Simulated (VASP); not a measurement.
# PtS2 in VASP: single point with PBE

Aim: the single point of PtS2 with PBE.

Program: VASP 6.6.1. These are calculated values, not measurements. Logs are shortened: lines on timing, memory, paths and dates and some standing lists are left out, and cuts for length are marked.

### 1 The cell of the first run

The cell holds a sheet with vacuum, 3 atoms: a = 3.575 Å, b = 3.575 Å, c = 28.720 Å, α = 90.00°, β = 90.00°, γ = 120.00°.

### 2 Single point, PBE

The input, INCAR:

```
ALGO = Normal ; DIPOL = 0.5 0.5 0.287
EDIFF = 1E-6 ; ENCUT = 400
GGA = PE ; GGA_COMPAT = False
IDIPOL = 3 ; ISIF = 2
ISMEAR = 0 ; LASPH = True
LCHARG = False ; LDIPOL = True
LREAL = False ; LWAVE = False
NBANDS = 18 ; NELM = 120
NELMDL = -8 ; PREC = Accurate
SIGMA = 0.03
```

The input, KPOINTS:

```
k-points
0
Gamma
  12 12 1
```

The input, POSCAR:

```
PtS2
1.0
    3.5753147491      0.0000000000      0.0000000000
   -1.7876573746      3.0963133992      0.0000000000
    0.0000000000      0.0000000000     28.7200000024
S Pt
2 1
Direct
    0.3333333333      0.6666666667      0.2437906179
    0.6666666667      0.3333333333      0.3293291592
    0.0000000000      0.0000000000      0.2865598886
```

Potentials or basis: VASP PAW PBE potentials, release 64 (S, Pt).

Launch:

```bash
cat potpaw_PBE.64/S/POTCAR potpaw_PBE.64/Pt/POTCAR > POTCAR
mpirun -np 1 vasp_std > vasp.out
```

OUTCAR:

```text
EDIFF = 1E-6
   ENCUT = 400
   GGA = PE
   ISIF = 2
   ISMEAR = 0
   LASPH = True
   LREAL = False
   NELM = 120
   NELMDL = -8
   PREC = Accurate

 ion  position               nearest neighbor table
   1  0.333  0.667  0.244-   3 2.40   3 2.40   3 2.40
   2  0.667  0.333  0.329-   3 2.40   3 2.40   3 2.40
   3  0.000  0.000  0.287-   2 2.40   2 2.40   2 2.40   1 2.40   1 2.40   1 2.40

  LATTYP: Found a hexagonal cell.
 ALAT       =     3.5753147491
 C/A-ratio  =     8.0328592076

  Lattice vectors:

 A1 = (   3.5753147491,   0.0000000000,   0.0000000000)
 A2 = (  -1.7876573746,   3.0963133992,   0.0000000000)
 A3 = (   0.0000000000,   0.0000000000,  28.7200000024)

Analysis of symmetry for initial positions (statically):
=====================================================================
 Subroutine PRICEL returns:
 Original cell was already a primitive cell.

 Routine SETGRP: Setting up the symmetry group for a
 hexagonal supercell.

 Subroutine GETGRP returns: Found 12 space group operations
 (whereof  6 operations were pure point group operations)
 out of a pool of 24 trial point group operations.

The static configuration has the point symmetry C_3v.
 The point group associated with its full space group is D_3d.

Analysis of symmetry for dynamics (positions and initial velocities):
=====================================================================
 Subroutine PRICEL returns:
 Original cell was already a primitive cell.

 Routine SETGRP: Setting up the symmetry group for a
 hexagonal supercell.

 Subroutine GETGRP returns: Found 12 space group operations
 (whereof  6 operations were pure point group operations)
 out of a pool of 24 trial point group operations.

The dynamic configuration has the point symmetry C_3v.
 The point group associated with its full space group is D_3d.

 Subroutine INISYM returns: Found 12 space group operations
 (whereof  6 operations are pure point group operations),
 and found     1 'primitive' translations

----------------------------------------------------------------------------------------

                                     Primitive cell

  volume of cell :     317.9389

  direct lattice vectors                    reciprocal lattice vectors
     3.575314749  0.000000000  0.000000000     0.279695655  0.161482362  0.000000000
    -1.787657375  3.096313399  0.000000000     0.000000000  0.322964723  0.000000000
[... 86 lines left out ...]
   NFREE  =      0    steps in history (QN), initial steepest desc. (CG)
   ISIF   =      2    stress and relaxation
   ISYM   =      2    0-nonsym 1-usesym 2-fastsym
   POTIM  = 0.5000    time-step for ionic-motion
   TEBEG  =    0.0;   TEEND  =   0.0 temperature during run
   PSTRESS=    0.0 pullay stress
   NELECT =      22.0000    total number of electrons
   NUPDOWN=      -1.0000    fix difference up-down
   EMIN   =  10.00;   EMAX   =-10.00  energy-range for DOS
   EFERMI =   0.00;   METHOD = LEGACY
   ISMEAR =     0;   SIGMA  =   0.03  broadening in eV -4-tet -1-fermi 0-gaus
   EFERMI_NEDOS =   21; number of points for ismear=-14 and -15
   IALGO  =     38    algorithm
   IMIX   =      4    mixing-type and parameters
     AMIX     =   0.40;   BMIX     =  1.00
     AMIX_MAG =   1.60;   BMIX_MAG =  1.00
  volume/ion in A,a.u.               =     105.98       715.19
  Fermi-wavevector in a.u.,A,eV,Ry     =   0.672101  1.270087  6.146020  0.451720
  Thomas-Fermi vector in A             =   1.748120
   LORBIT       =      0    0 simple, 1 ext, 2 COOP (PROOUT), +10 PAW based schemes
   GGA     = PE    functional components
   LHFCALC =     F    Hartree Fock is set to
   AEXX    =    0.0000 exact exchange contribution
   IVDW    =     0    specifies the selected vdW correction
   LEPSILON=     F    determine dielectric tensor
   LRPA    =     F    only Hartree local field effects (RPA)
 non-spin polarized calculation
 Gauss-broadening in eV      SIGMA  =   0.03
  energy-cutoff  :      400.00
  volume of cell :      317.94
 maximum number of plane-waves:      5814
 NGX is ok and might be reduce to    24

 dipolmoment           0.000000      0.000000     -0.000000 electrons x Angstroem

 number of electron      21.9999994 magnetization

 dipolmoment           0.000000      0.000000      0.000000 electrons x Angstroem

 Free energy of the ion-electron system (eV)
  ---------------------------------------------------
  ext. energy  EPLUGINS =         0.00000000
  ---------------------------------------------------
  free energy    TOTEN  =       -15.45783129 eV

  energy without entropy =      -15.45783129  energy(sigma->0) =      -15.45783129

 E-fermi :  -4.0550     XC(G=0):  -2.3026

 val. band max:       -4.2391079565   @ k =   0.1667   0.1667   0.0000
 cond. band min:      -2.4654811513   @ k =   0.2500   0.0000   0.0000
 fundamental gap:      1.7736268052
 Fermi energy:        -4.0549750475

 k-point     1 :       0.0000    0.0000    0.0000
  band No.  band energies     occupation
      1     -18.1922      2.00000
      2     -15.9905      2.00000
      3      -9.7419      2.00000
      4      -9.7419      2.00000
      5      -9.3790      2.00000
      6      -7.0678      2.00000
[... 376 lines left out ...]
      5      -9.3174      2.00000
      6      -7.6484      2.00000
[... 10 lines left out ...]
     17       5.1601      0.00000
     18       5.2013      0.00000

------------------------ aborting loop because EDIFF is reached ----------------------------------------

 vacuum level on the upper side and lower side of the slab       (xc-potential included)        -0.008        -0.008

  FORCE on cell =-STRESS in cart. coord.  units (eV):
  Direction    XX          YY          ZZ          XY          YZ          ZX
  --------------------------------------------------------------------------------------
  -------------------------------------------------------------------------------------
  Total       -0.1762142     -0.1762142     -0.1175722      0.0000000      0.0000000     -0.0000000
  in kB       -0.8879894     -0.8879894     -0.5924772      0.0000000      0.0000000     -0.0000000
  external PRESSURE =      -0.7894853 kB  Pullay stress =       0.0000000 kB

 VOLUME and BASIS-vectors are now :
 -----------------------------------------------------------------------------
  energy-cutoff  :      400.00
  volume of cell :      317.94
      direct lattice vectors                 reciprocal lattice vectors
     3.575314749  0.000000000  0.000000000     0.279695655  0.161482362  0.000000000
    -1.787657375  3.096313399  0.000000000     0.000000000  0.322964723  0.000000000
     0.000000000  0.000000000 28.720000002     0.000000000  0.000000000  0.034818942

 POSITION                                       TOTAL-FORCE (eV/Angst)
 -----------------------------------------------------------------------------------
     -0.00000      2.06421      7.00167         0.000000     -0.000000      0.037197
      1.78766      1.03210      9.45833        -0.000000      0.000000     -0.037197
      0.00000      0.00000      8.23000        -0.000000      0.000000      0.000000
 -----------------------------------------------------------------------------------
    total drift:                               -0.000000     -0.000000      0.000019

  FREE ENERGIE OF THE ION-ELECTRON SYSTEM (eV)
  ---------------------------------------------------
  free  energy   TOTEN  =       -15.4578312943 eV

  energy  without entropy=      -15.4578312943  energy(sigma->0) =      -15.45783129

 vacuum level on the upper side and lower side of the slab         2.098         2.098
```

OSZICAR:

```text
N       E                     dE             d eps       ncg     rms          rms(c)
DAV:   1     0.163333875040E+03    0.16333E+03   -0.62005E+03   684   0.704E+02
DAV:   2     0.159951090967E+01   -0.16173E+03   -0.15078E+03  1102   0.151E+02
DAV:   3    -0.165217993260E+02   -0.18121E+02   -0.17990E+02   896   0.646E+01
[... 15 lines left out ...]
DAV:  19    -0.154578332398E+02   -0.20267E-05   -0.43539E-06   930   0.165E-02    0.925E-02
DAV:  20    -0.154578283099E+02    0.49299E-05   -0.39784E-05   848   0.288E-02    0.108E-02
DAV:  21    -0.154578297365E+02   -0.14266E-05   -0.72222E-07   762   0.498E-03    0.535E-03
DAV:  22    -0.154578308143E+02   -0.10778E-05   -0.46949E-07   726   0.382E-03    0.260E-03
DAV:  23    -0.154578312943E+02   -0.48000E-06   -0.63356E-08   652   0.151E-03
   1 F= -.15457831E+02 E0= -.15457831E+02  d E =-.307350E-19
```

It took 98 s on 1 thread of Intel Xeon 8259CL, shared host; peak memory 0.34 GiB.

Results:

```yaml
Free_energy: -15.4578 eV
Largest_force: 0.037 eV/Å
Band_gap_on_the_k_mesh: 1.77 eV (least direct gap 1.92 eV)
```

Forces in eV/Å, atoms in the order of the input:
```
S    0.000  0.000  0.037
S    0.000  0.000 -0.037
Pt   0.000  0.000  0.000
```

Caveat: spin-orbit coupling is left out, which moves the levels of the heavy elements.
